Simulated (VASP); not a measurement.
# Os (P6_3/mmc) in VASP: single point with RPBE

Aim: the single point of Os with RPBE.

Program: VASP 6.6.1. These are calculated values, not measurements. Logs are shortened: lines on timing, memory, paths and dates and some standing lists are left out, and cuts for length are marked.

**1. The cell of the first run**

The structure is hexagonal, space group P6_3/mmc (No. 194). Conventional cell: a = 2.734 Å, b = 2.734 Å, c = 4.320 Å, α = 90.00°, β = 90.00°, γ = 120.00°. Os (site symmetry -6m2) has 12 Os at 2.68 to 2.73 Å within 3.5 Å.

**2. Single point, RPBE**

File INCAR:

```
SYSTEM = Os
ALGO = Normal ; EDIFF = 1E-6
ENCUT = 600 ; GGA = RP
GGA_COMPAT = .FALSE. ; ISIF = 2
ISMEAR = 0 ; LASPH = .TRUE.
LCHARG = .FALSE. ; LREAL = .FALSE.
LWAVE = .FALSE. ; NBANDS = 15
NELM = 120 ; PREC = Accurate
SIGMA = 0.1
```

File KPOINTS:

```
k-points
0
G
  11 11 6
  0 0 0
```

File POSCAR:

```
Os
1.0
    2.7341000000      0.0000000000      0.0000000000
   -1.3670500000      2.3678000565      0.0000000000
    0.0000000000      0.0000000000      4.3197000000
Os
2
Direct
    0.6666666667      0.3333333333      0.7500000000
    0.3333333333      0.6666666667      0.2500000000
```

Potentials or basis: VASP PAW PBE potentials, release 64 (Os).

The run is started by

```console
$ cat potpaw_PBE.64/Os/POTCAR > POTCAR
$ mpirun -np 1 vasp_std > vasp.out
```

OUTCAR:

```text
SYSTEM = Os
   EDIFF = 1E-6
   ENCUT = 600
   GGA = RP
   ISIF = 2
   ISMEAR = 0
   LASPH = .TRUE.
   LREAL = .FALSE.
   NELM = 120
   PREC = Accurate

 ion  position               nearest neighbor table
   1  0.667  0.333  0.750-   2 2.68   2 2.68   2 2.68   2 2.68   2 2.68   2 2.68
   2  0.333  0.667  0.250-   1 2.68   1 2.68   1 2.68   1 2.68   1 2.68   1 2.68

  LATTYP: Found a hexagonal cell.
 ALAT       =     2.7341000000
 C/A-ratio  =     1.5799348963

  Lattice vectors:

 A1 = (   2.7341000000,   0.0000000000,   0.0000000000)
 A2 = (  -1.3670500000,   2.3678000565,   0.0000000000)
 A3 = (   0.0000000000,   0.0000000000,   4.3197000000)

Analysis of symmetry for initial positions (statically):
=====================================================================
 Subroutine PRICEL returns:
 Original cell was already a primitive cell.

 Routine SETGRP: Setting up the symmetry group for a
 hexagonal supercell.

 Subroutine GETGRP returns: Found 24 space group operations
 (whereof 12 operations were pure point group operations)
 out of a pool of 24 trial point group operations.

The static configuration has the point symmetry D_3d.
 The point group associated with its full space group is D_6h.

Analysis of symmetry for dynamics (positions and initial velocities):
=====================================================================
 Subroutine PRICEL returns:
 Original cell was already a primitive cell.

 Routine SETGRP: Setting up the symmetry group for a
 hexagonal supercell.

 Subroutine GETGRP returns: Found 24 space group operations
 (whereof 12 operations were pure point group operations)
 out of a pool of 24 trial point group operations.

The dynamic configuration has the point symmetry D_3d.
 The point group associated with its full space group is D_6h.

 Subroutine INISYM returns: Found 24 space group operations
 (whereof 12 operations are pure point group operations),
 and found     1 'primitive' translations

----------------------------------------------------------------------------------------

                                     Primitive cell

  volume of cell :      27.9649

  direct lattice vectors                    reciprocal lattice vectors
     2.734100000  0.000000000  0.000000000     0.365751070  0.211166479  0.000000000
    -1.367050000  2.367800057  0.000000000     0.000000000  0.422332957  0.000000000
     0.000000000  0.000000000  4.319700000     0.000000000  0.000000000  0.231497558

  length of vectors
     2.734100000  2.734100000  4.319700000     0.422332957  0.422332957  0.231497558
[... 93 lines left out ...]
   NUPDOWN=      -1.0000    fix difference up-down
   EMIN   =  10.00;   EMAX   =-10.00  energy-range for DOS
   EFERMI =   0.00;   METHOD = LEGACY
   ISMEAR =     0;   SIGMA  =   0.10  broadening in eV -4-tet -1-fermi 0-gaus
   EFERMI_NEDOS =   21; number of points for ismear=-14 and -15
   IALGO  =     38    algorithm
   IMIX   =      4    mixing-type and parameters
     AMIX     =   0.40;   BMIX     =  1.00
     AMIX_MAG =   1.60;   BMIX_MAG =  1.00
  volume/ion in A,a.u.               =      13.98        94.36
  Fermi-wavevector in a.u.,A,eV,Ry     =   1.359076  2.568282 25.131161  1.847088
  Thomas-Fermi vector in A             =   2.485855
   LORBIT       =      0    0 simple, 1 ext, 2 COOP (PROOUT), +10 PAW based schemes
   GGA     = RP    functional components
   LHFCALC =     F    Hartree Fock is set to
   AEXX    =    0.0000 exact exchange contribution
   IVDW    =     0    specifies the selected vdW correction
   LEPSILON=     F    determine dielectric tensor
   LRPA    =     F    only Hartree local field effects (RPA)
 non-spin polarized calculation
 Gauss-broadening in eV      SIGMA  =   0.10
  energy-cutoff  :      600.00
  volume of cell :       27.96
 maximum number of plane-waves:       965
 NGX is ok and might be reduce to    24

 number of electron      16.0000001 magnetization

 Free energy of the ion-electron system (eV)
  ---------------------------------------------------
  ext. energy  EPLUGINS =         0.00000000
  ---------------------------------------------------
  free energy    TOTEN  =       -21.16014803 eV

  energy without entropy =      -21.15289897  energy(sigma->0) =      -21.15652350

 E-fermi :   9.4995     XC(G=0): -14.0317

 val. band max:        9.4797833829   @ k =   0.0909   0.0000   0.3333
 cond. band min:       9.5628313496   @ k =   0.3636   0.0909   0.3333
 fundamental gap:      0.0830479667
 Fermi energy:         9.4995183095

 k-point     1 :       0.0000    0.0000    0.0000
  band No.  band energies     occupation
      1      -1.3872      2.00000
      2       1.7598      2.00000
      3       6.4973      2.00000
      4       6.4973      2.00000
      5       6.7486      2.00000
      6       7.3392      2.00000
      7       7.3392      2.00000
      8       7.9851      2.00000
      9       7.9851      2.00000
     10       9.5647      0.35637
     11      11.2341      0.00000
     12      11.2341      0.00000
     13      18.6450      0.00000
     14      23.5499      0.00000
[... 401 lines left out ...]
      2       3.3638      2.00000
      3       4.7693      2.00000
      4       4.9933      2.00000
      5       6.2479      2.00000
      6       6.8654      2.00000
      7       7.4413      2.00000
      8       8.3946      2.00000
      9       9.0045      2.00000
     10       9.3833      1.89971
     11      11.6730      0.00000
     12      15.0949      0.00000
     13      20.1053      0.00000
     14      24.6635      0.00000
     15      25.7520      0.00000

 [... further k-points ...]

------------------------ aborting loop because EDIFF is reached ----------------------------------------

  FORCE on cell =-STRESS in cart. coord.  units (eV):
  Direction    XX          YY          ZZ          XY          YZ          ZX
  --------------------------------------------------------------------------------------
  -------------------------------------------------------------------------------------
  Total        2.2208314      2.2208314      2.2913489      0.0000000     -0.0000000      0.0000000
  in kB      127.2369262    127.2369262    131.2770458      0.0000000     -0.0000000      0.0000000
  external PRESSURE =     128.5836328 kB  Pullay stress =       0.0000000 kB

 VOLUME and BASIS-vectors are now :
 -----------------------------------------------------------------------------
  energy-cutoff  :      600.00
  volume of cell :       27.96
      direct lattice vectors                 reciprocal lattice vectors
     2.734100000  0.000000000  0.000000000     0.365751070  0.211166479  0.000000000
    -1.367050000  2.367800057  0.000000000     0.000000000  0.422332957  0.000000000
     0.000000000  0.000000000  4.319700000     0.000000000  0.000000000  0.231497558

 POSITION                                       TOTAL-FORCE (eV/Angst)
 -----------------------------------------------------------------------------------
      1.36705      0.78927      3.23977        -0.000000      0.000000      0.000000
     -0.00000      1.57853      1.07993         0.000000     -0.000000      0.000000
 -----------------------------------------------------------------------------------
    total drift:                               -0.000000      0.000000     -0.000000

  FREE ENERGIE OF THE ION-ELECTRON SYSTEM (eV)
  ---------------------------------------------------
  free  energy   TOTEN  =       -21.1601480285 eV

  energy  without entropy=      -21.1528989728  energy(sigma->0) =      -21.15652350
```

stdout:

```text
POSCAR found type information on POSCAR Os
 POSCAR found :  1 types and       2 ions
 scaLAPACK will be used
 -----------------------------------------------------------------------------
|                                                                             |
|                                                                             |
|     You enforced a specific xc type in the INCAR file but a different       |
|     I HOPE YOU KNOW WHAT YOU ARE DOING!                                     |
|                                                                             |
 -----------------------------------------------------------------------------

 LDA part: xc-table for (Slater+PW92), standard interpolation
 POSCAR, INCAR and KPOINTS ok, starting setup
 FFT: planning ... GRIDC
 FFT: planning ... GRID_SOFT
 FFT: planning ... GRID
 WAVECAR not read
 entering main loop
```

It took 26 s on 1 thread of Intel Xeon Platinum 8259CL at 2.50GHz (Skylake/Cascade Lake), shared host; peak memory 0.17 GiB.

Results:

| Item | Value |
| --- | --- |
| Free energy | -21.1601 eV |
| Pressure | 12.9 GPa |
| Band gap on the k mesh | zero (bands 8 and 9 overlap by 3.89 eV) |

Stress tensor (GPa, compression positive):
```
12.72  0.00  0.00
 0.00 12.72  0.00
 0.00  0.00 13.13
```

Levels at points of the mesh, in eV from the Fermi level:
| k point | band 5 | band 6 | band 7 | band 8 | band 9 | band 10 | band 11 | band 12 |
| --- | --- | --- | --- | --- | --- | --- | --- | --- |
| (0.00, 0.00, 0.00) | -2.75 | -2.16 | -2.16 | -1.51 | -1.51 | 0.07 | 1.73 | 1.73 |
| (0.00, 0.00, 0.50) | -3.20 | -3.20 | -3.20 | -3.20 | 0.94 | 0.94 | 0.94 | 0.94 |

Caveat: the cell stands under pressure; the PAW data sets were made with another functional, which shifts forces and pressure a little; spin-orbit coupling is left out, which moves the levels of the heavy elements.

The gap in the log of VASP goes by the Fermi energy; the results here count the filled bands.